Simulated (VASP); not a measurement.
# Ti (Cmmm) in VASP: single point with LDA

Aim: the single point of Ti with LDA.

All numbers are computed with VASP 6.6.1; they aren't measurements. Logs are shortened: lines on timing, memory, paths and dates and some standing lists are left out, and cuts for length are marked.

### 1 The cell of the first run

It takes space group Cmmm (No. 65, orthorhombic). Conventional cell: a = 6.702 Å, b = 6.725 Å, c = 3.102 Å, α = 90.00°, β = 90.00°, γ = 90.00°. Within 4.1 Å of Ti (site symmetry mmm) lie 2 Ti at 3.10 Å.

### 2 Single point, LDA

INCAR

```
ALGO = Normal
EDIFF = 1E-6
ENCUT = 500
GGA_COMPAT = F
ISIF = 2
ISMEAR = 1
LASPH = T
LCHARG = F
LREAL = F
LWAVE = F
NBANDS = 12
NELM = 120
PREC = Accurate
SIGMA = 0.1
```

KPOINTS

```
k-points
0
Gamma
  4 4 6
```

POSCAR

```
Ti
1.0
    3.3507900000     -3.3622700000      0.0000000000
    3.3507900000      3.3622700000      0.0000000000
    0.0000000000      0.0000000000      3.1021300000
Ti
1
Direct
    0.5000000000      0.5000000000      0.5000000000
```

Potentials or basis: VASP PAW LDA potentials, release 64 (Ti_sv).

Run with:

```bash
$ cat potpaw_LDA.64/Ti_sv/POTCAR > POTCAR
$ mpirun -np 1 vasp_std > vasp.out
```

OUTCAR:

```text
EDIFF = 1E-6
   ENCUT = 500
   ISIF = 2
   ISMEAR = 1
   LASPH = T
   LREAL = F
   NELM = 120
   PREC = Accurate

 ion  position               nearest neighbor table
   1  0.500  0.500  0.500-

  LATTYP: Found a base centered orthorhombic cell.
 ALAT       =     6.7015800000
 B/A-ratio  =     1.0034260577
 C/A-ratio  =     0.4628953172

  Lattice vectors:

 A1 = (   3.3507900000,  -3.3622700000,   0.0000000000)
 A2 = (   3.3507900000,   3.3622700000,   0.0000000000)
 A3 = (   0.0000000000,   0.0000000000,   3.1021300000)

Analysis of symmetry for initial positions (statically):
=====================================================================
 Subroutine PRICEL returns:
 Original cell was already a primitive cell.

 Routine SETGRP: Setting up the symmetry group for a
 base centered orthorhombic supercell.

 Subroutine GETGRP returns: Found  8 space group operations
 (whereof  8 operations were pure point group operations)
 out of a pool of  8 trial point group operations.

The static configuration has the point symmetry D_2h.

Analysis of symmetry for dynamics (positions and initial velocities):
=====================================================================
 Subroutine PRICEL returns:
 Original cell was already a primitive cell.

 Routine SETGRP: Setting up the symmetry group for a
 base centered orthorhombic supercell.

 Subroutine GETGRP returns: Found  8 space group operations
 (whereof  8 operations were pure point group operations)
 out of a pool of  8 trial point group operations.

The dynamic configuration has the point symmetry D_2h.

 Subroutine INISYM returns: Found  8 space group operations
 (whereof  8 operations are pure point group operations),
 and found     1 'primitive' translations

----------------------------------------------------------------------------------------

                                     Primitive cell

  volume of cell :      69.8988

  direct lattice vectors                    reciprocal lattice vectors
     3.350790000 -3.362270000  0.000000000     0.149218542 -0.148709057  0.000000000
     3.350790000  3.362270000  0.000000000     0.149218542  0.148709057  0.000000000
     0.000000000  0.000000000  3.102130000     0.000000000  0.000000000  0.322359153

  length of vectors
     4.746857189  4.746857189  3.102130000     0.210666934  0.210666934  0.322359153

  position of ions in fractional coordinates (direct lattice)
     0.500000000  0.500000000  0.500000000

  ion indices of the primitive-cell ions
   primitive index   ion index
                 1           1

----------------------------------------------------------------------------------------

 KPOINTS: k-points

Automatic generation of k-mesh.
 Grid dimensions read from file:
 generate k-points for:    4    4    6

 Generating k-lattice:

  Cartesian coordinates                     Fractional coordinates (reciprocal lattice)
     0.037304636 -0.037177264  0.000000000     0.250000000  0.000000000  0.000000000
     0.037304636  0.037177264  0.000000000     0.000000000  0.250000000  0.000000000
     0.000000000  0.000000000  0.053726526     0.000000000  0.000000000  0.166666667

  Length of vectors
     0.052666733  0.052666733  0.053726526

  Shift w.r.t. Gamma in fractional coordinates (k-lattice)
     0.000000000  0.000000000  0.000000000

 Subroutine IBZKPT returns following result:
 ===========================================

 Found     28 irreducible k-points:

 Following reciprocal coordinates:
            Coordinates               Weight
  0.000000  0.000000  0.000000      1.000000
  0.250000 -0.000000  0.000000      4.000000
  0.500000 -0.000000  0.000000      2.000000
  0.250000  0.250000  0.000000      2.000000
  0.500000  0.250000  0.000000      4.000000
 -0.250000  0.250000  0.000000      2.000000
[... 16 lines left out ...]
  0.250000 -0.000000  0.500000      4.000000
  0.500000 -0.000000  0.500000      2.000000
 [... further k-points ...]
   k-points           NKPTS =     28   k-points in BZ     NKDIM =     28   number of bands    NBANDS=     12
   number of dos      NEDOS =    301   number of ions     NIONS =      1
   total plane-waves  NPLWV =  31104
   dimension x,y,z NGX =    36 NGY =   36 NGZ =   24
   dimension x,y,z NGXF=    72 NGYF=   72 NGZF=   48
   ions per type =               1
   NGX,Y,Z   is equivalent  to a cutoff of  12.61, 12.61, 12.86 a.u.
   NGXF,Y,Z  is equivalent  to a cutoff of  25.22, 25.22, 25.72 a.u.
 SYSTEM =  unknown system
   PREC   = accura    normal or accurate (medium, high low for compatibility)
   ISTART =      0    job   : 0-new  1-cont  2-samecut
   ICHARG =      2    charge: 1-file 2-atom 10-const
   ISPIN  =      1    spin polarized calculation?
   LNONCOLLINEAR =      F non collinear calculations
   LSORBIT =      F    spin-orbit coupling
   LASPH  =      T    aspherical Exc in radial PAW
   ENCUT  =  500.0 eV  36.75 Ry    6.06 a.u.   8.65  8.65  5.66*2*pi/ulx,y,z
   NELM   =    120;   NELMIN=  2; NELMDL= -5     # of ELM steps
   EDIFF  = 0.1E-05   stopping-criterion for ELM
   LREAL  =      F    real-space projection
   EDIFFG = 0.1E-04   stopping-criterion for IOM
   NSW    =      0    number of steps for IOM
   IBRION =     -1    ionic relax: 0-MD 1-quasi-New 2-CG
   NFREE  =      0    steps in history (QN), initial steepest desc. (CG)
   ISIF   =      2    stress and relaxation
   ISYM   =      2    0-nonsym 1-usesym 2-fastsym
   POTIM  = 0.5000    time-step for ionic-motion
   TEBEG  =    0.0;   TEEND  =   0.0 temperature during run
   PSTRESS=    0.0 pullay stress
   NELECT =      12.0000    total number of electrons
   NUPDOWN=      -1.0000    fix difference up-down
   EMIN   =  10.00;   EMAX   =-10.00  energy-range for DOS
   EFERMI =   0.00;   METHOD = LEGACY
   ISMEAR =     1;   SIGMA  =   0.10  broadening in eV -4-tet -1-fermi 0-gaus
   EFERMI_NEDOS =   21; number of points for ismear=-14 and -15
   IALGO  =     38    algorithm
   IMIX   =      4    mixing-type and parameters
     AMIX     =   0.40;   BMIX     =  1.00
     AMIX_MAG =   1.60;   BMIX_MAG =  1.00
  volume/ion in A,a.u.               =      69.90       471.70
  Fermi-wavevector in a.u.,A,eV,Ry     =   0.909869  1.719402 11.263730  0.827861
  Thomas-Fermi vector in A             =   2.033964
   LORBIT       =      0    0 simple, 1 ext, 2 COOP (PROOUT), +10 PAW based schemes
   GGA     = CA    functional components
   LHFCALC =     F    Hartree Fock is set to
   AEXX    =    0.0000 exact exchange contribution
   IVDW    =     0    specifies the selected vdW correction
   LEPSILON=     F    determine dielectric tensor
   LRPA    =     F    only Hartree local field effects (RPA)
 non-spin polarized calculation
 Methfessel and Paxton  Order N= 1 SIGMA  =   0.10
  energy-cutoff  :      500.00
  volume of cell :       69.90
 maximum number of plane-waves:      1811
 NGX is ok and might be reduce to    36
   NGX = 17   NGY = 17   NGZ = 11

 number of electron      11.9999996 magnetization

 Free energy of the ion-electron system (eV)
  ---------------------------------------------------
  ext. energy  EPLUGINS =         0.00000000
  ---------------------------------------------------
  free energy    TOTEN  =        -3.83349313 eV

  energy without entropy =       -3.82576916  energy(sigma->0) =       -3.83091848

 E-fermi :  -0.4944     XC(G=0):  -6.2187

 val. band max:       -0.4948887924   @ k =   0.2500   0.2500   0.3333
 cond. band min:      -0.4940352035   @ k =  -0.2500   0.2500   0.3333
 fundamental gap:      0.0008535889
 Fermi energy:        -0.4943545598

 k-point     1 :       0.0000    0.0000    0.0000
  band No.  band energies     occupation
      1     -57.4936      2.00000
      2     -34.2841      2.00000
      3     -34.2837      2.00000
      4     -33.6889      2.00000
      5      -3.2780      2.00000
      6      -0.9018      2.00000
      7      -0.6892      2.01884
      8      -0.1766     -0.00007
      9       0.8618     -0.00000
     10       0.8621     -0.00000
     11       3.3979      0.00000
     12       3.4048      0.00000

 k-point     2 :       0.2500   -0.0000    0.0000
  band No.  band energies     occupation
      1     -57.4936      2.00000
      2     -34.2845      2.00000
      3     -34.2838      2.00000
      4     -33.6888      2.00000
      5      -2.9674      2.00000
      6      -0.8541      2.00000
      7      -0.6192      2.07075
      8      -0.2547     -0.00363
      9       0.8468     -0.00000
     10       0.8632     -0.00000
     11       1.5473      0.00000
     12       3.7663      0.00000

 k-point     3 :       0.5000   -0.0000    0.0000
  band No.  band energies     occupation
      1     -57.4936      2.00000
      2     -34.2849      2.00000
      3     -34.2838      2.00000
      4     -33.6888      2.00000
      5      -2.5451      2.00000
      6      -0.7426      2.00250
      7      -0.3689     -0.07066
      8      -0.3264     -0.03886
      9       0.0565     -0.00000
     10       0.8317     -0.00000
     11       0.8644     -0.00000
     12       4.2246      0.00000

 k-point     4 :       0.2500    0.2500    0.0000
  band No.  band energies     occupation
      1     -57.4936      2.00000
      2     -34.2846      2.00000
      3     -34.2842      2.00000
      4     -33.6888      2.00000
      5      -2.6687      2.00000
      6      -0.7879      2.00027
      7      -0.5237      1.47446
      8      -0.3529     -0.06246
      9       0.8478     -0.00000
     10       0.8487     -0.00000
     11       1.7775      0.00000
     12       1.9947      0.00000

 k-point     5 :       0.5000    0.2500    0.0000
  band No.  band energies     occupation
      1     -57.4936      2.00000
      2     -34.2849      2.00000
      3     -34.2843      2.00000
      4     -33.6888      2.00000
      5      -2.2870      2.00000
      6      -0.6091      2.06887
      7      -0.5633      1.91219
      8       0.0696     -0.00000
      9       0.1441     -0.00000
     10       0.8334     -0.00000
     11       0.8497     -0.00000
     12       2.3986      0.00000
[... 228 lines left out ...]
      1     -57.4800      2.00000
      2     -34.2715      2.00000
      3     -34.2711      2.00000
      4     -33.8285      2.00000
      5      -0.6104      2.06951
      6      -0.6082      2.06837
      7      -0.2711     -0.00704
      8       0.0968     -0.00000
      9       0.3375     -0.00000
     10       0.9109     -0.00000
     11       2.9711      0.00000
     12       2.9871      0.00000

 k-point    22 :       0.0000    0.0000    0.5000
  band No.  band energies     occupation
      1     -57.4755      2.00000
      2     -34.2662      2.00000
      3     -34.2658      2.00000
      4     -33.8746      2.00000
      5      -0.5750      1.98325
      6      -0.5740      1.97804
      7      -0.2171     -0.00063
      8      -0.1946     -0.00019
      9       0.0738     -0.00000
     10       0.7675     -0.00000
     11       3.0906      0.00000
     12       7.1564      0.00000

 k-point    23 :       0.2500   -0.0000    0.5000
  band No.  band energies     occupation
      1     -57.4755      2.00000
      2     -34.2665      2.00000
      3     -34.2659      2.00000
      4     -33.8746      2.00000
      5      -0.7541      2.00148
      6      -0.5611      1.89607
      7      -0.1803     -0.00008
      8       0.0358     -0.00000
      9       0.1180     -0.00000
     10       1.1644     -0.00000
     11       3.1238      0.00000
     12       5.2381      0.00000

 k-point    24 :       0.5000   -0.0000    0.5000
  band No.  band energies     occupation
      1     -57.4754      2.00000
      2     -34.2669      2.00000
      3     -34.2659      2.00000
      4     -33.8745      2.00000
      5      -0.8877      2.00000
      6      -0.5477      1.77545
      7      -0.1614     -0.00003
      8      -0.0012     -0.00000
      9       0.5690     -0.00000
     10       1.5784      0.00000
     11       3.2602      0.00000
     12       3.8511      0.00000

 [... further k-points ...]

------------------------ aborting loop because EDIFF is reached ----------------------------------------

  FORCE on cell =-STRESS in cart. coord.  units (eV):
  Direction    XX          YY          ZZ          XY          YZ          ZX
  --------------------------------------------------------------------------------------
  -------------------------------------------------------------------------------------
  Total       -1.9505602     -1.9578153     -4.9135355      0.0000000      0.0000000      0.0000000
  in kB      -44.7095346    -44.8758315   -112.6250235      0.0000000      0.0000000      0.0000000
  external PRESSURE =     -67.4034632 kB  Pullay stress =       0.0000000 kB

 VOLUME and BASIS-vectors are now :
 -----------------------------------------------------------------------------
  energy-cutoff  :      500.00
  volume of cell :       69.90
      direct lattice vectors                 reciprocal lattice vectors
     3.350790000 -3.362270000  0.000000000     0.149218542 -0.148709057  0.000000000
     3.350790000  3.362270000  0.000000000     0.149218542  0.148709057  0.000000000
     0.000000000  0.000000000  3.102130000     0.000000000  0.000000000  0.322359153

 POSITION                                       TOTAL-FORCE (eV/Angst)
 -----------------------------------------------------------------------------------
      3.35079      0.00000      1.55106        -0.000000     -0.000000      0.000000
 -----------------------------------------------------------------------------------
    total drift:                                0.000000      0.000000      0.000000

  FREE ENERGIE OF THE ION-ELECTRON SYSTEM (eV)
  ---------------------------------------------------
  free  energy   TOTEN  =        -3.8334931326 eV

  energy  without entropy=       -3.8257691602  energy(sigma->0) =       -3.83091848
```

Run time: 10 s. Hardware: 1 thread of Intel Xeon 6975P-C, shared host; peak memory 0.16 GiB.

What came out:

```yaml
Free_energy: -3.8335 eV
Pressure: -6.7 GPa
Band_gap_on_the_k_mesh: zero (band 6 reaches -0.32 eV, above the bottom of band 7 at -0.69 eV)
```

Stress tensor (GPa, compression positive):
```
 -4.47   0.00   0.00
  0.00  -4.49   0.00
  0.00   0.00 -11.26
```
